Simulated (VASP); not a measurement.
Runs of VASP 6.6.1 on Hf3H. The structure is that of space group Pm-3m (No. 221), or close to it. The cells are those of the table. 

| cell | gap on the mesh (eV) | pressure (GPa) |
| --- | --- | --- |
| a = 4.225 Å, 4 atoms | none | (a) |
| a = 4.225 Å, angles 91.0°, 4 atoms | none | -0.1 |
| a = 4.249, b = 4.249, c = 4.184 Å, 4 atoms | none | -0.3 |
| a = 4.221 Å, 4 atoms | none | 0.0 |

Alike in all rows: task single point; level PBE; potentials or basis VASP PAW PBE potentials, release 64 (Hf_pv, H); no spin polarisation; k mesh 5 × 5 × 5; cutoff (eV) 500; smearing gaussian 0.2 eV.

Problem. Fill in the values left out.

Solution. (a) -0.2.

Caveats: spin-orbit coupling is left out, which moves the levels of the heavy elements.

A k mesh can miss the band edges, and the runs leave out spin-orbit coupling on Hf.

A gap of «none» marks levels without a gap at the run's occupations.

Time and hardware: 4 timed runs behind this (PBE single point; inputs of 4 atoms) needed 26 to 56 s of wall time each, on one MPI rank of AMD EPYC 7R13. Launch command: `mpirun -np 1 vasp_std > vasp.out`. The hosts were shared with other jobs, which can slow a run.
